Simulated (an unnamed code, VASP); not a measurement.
Si53Ge: VASP beside the unnamed code

```
Ge Si
1.0
     0.00000    8.14068    8.14068
     8.14068    0.00000    8.14068
     8.14068    8.14068    0.00000
Ge Si
1 53
Cartesian
  4.0703 4.0703 4.0703
  6.7881 6.7881 4.0703
  9.4933 9.4933 4.0703
  6.7881 4.0703 6.7881
  9.4978 6.7835 6.7835
  12.2111 9.4933 6.7881
  9.4933 4.0703 9.4933
  12.2111 6.7881 9.4933
  14.9243 9.4977 9.4977
  4.0703 6.7881 6.7881
  6.7835 9.4978 6.7835
  9.4933 12.2111 6.7881
  6.7835 6.7835 9.4978
  9.4978 9.4978 9.4978
  12.2110 12.2110 9.4976
  9.4933 6.7881 12.2111
  12.2110 9.4976 12.2110
  14.9244 12.2110 12.2110
  4.0703 9.4933 9.4933
  6.7881 12.2111 9.4933
  9.4977 14.9243 9.4977
  6.7881 9.4933 12.2111
  9.4976 12.2110 12.2110
  12.2110 14.9244 12.2110
  9.4977 9.4977 14.9243
  12.2110 12.2110 14.9244
  14.9243 14.9243 14.9243
  2.6928 2.6928 2.6928
  5.4479 5.4479 2.6928
  8.1407 8.1407 2.7132
  5.4479 2.6928 5.4479
  8.1407 5.4267 5.4267
  10.8547 8.1407 5.4267
  8.1407 2.7132 8.1407
  10.8547 5.4267 8.1407
  13.5682 8.1407 8.1407
  2.6928 5.4479 5.4479
  5.4267 8.1407 5.4267
  8.1407 10.8547 5.4267
  5.4267 5.4267 8.1407
  8.1407 8.1407 8.1407
  10.8547 10.8547 8.1407
  8.1407 5.4267 10.8547
  10.8547 8.1407 10.8547
  13.5676 10.8544 10.8544
  2.7132 8.1407 8.1407
  5.4267 10.8547 8.1407
  8.1407 13.5682 8.1407
  5.4267 8.1407 10.8547
  8.1407 10.8547 10.8547
  10.8544 13.5676 10.8544
  8.1407 8.1407 13.5682
  10.8544 10.8544 13.5676
  13.5676 13.5676 13.5676
```

Alike in both runs: functional PBE; k mesh 2 × 2 × 2; occupations fermi-dirac, width 0.01 eV; no spin polarisation.

The unnamed code relaxed the structure, and its values are those at the end. VASP's run is a single point on that final structure, the one shown.

```csv
,VASP,unnamed code
version,VASP 6.6.1,unnamed code
potentials or method,"VASP PAW PBE potentials, release 64 (Ge_d, Si)","plane-wave PAW, scalar-relativistic"
plane-wave cutoff (eV),520,420
valence electrons in the cell,226,226
```

VASP gave:

```
gap on the k mesh at the Fermi level (eV) : 0.67
pressure (GPa)                            : 2.4
```

Task: Estimate the unnamed code's values.

Result: gap on the k mesh at the Fermi level (eV): 0.67; pressure (GPa): 2.5.

The unnamed code's warnings: stress scf threshold loose.

Cost of the runs:

|  | VASP | unnamed code |
| --- | --- | --- |
| wall time | not given | 134 s |
| run on | 1 core | 1 thread |
| processor | Intel Xeon Platinum 8488C (Sapphire Rapids) | Arm Neoverse V1 |
| launch command | `mpirun -np 1 vasp_std > vasp.out` | `dft run input.yaml --threads 1 --pin off --max-ram 3072MiB --backend cpu --events-out ev --progress --plain --runs-dir out` |

Each time is that of a single run on a shared host, so it is rough. The unnamed code's time covers its whole relaxation, of 3 steps. The unnamed code was a development build. These times show the scale of the cost.
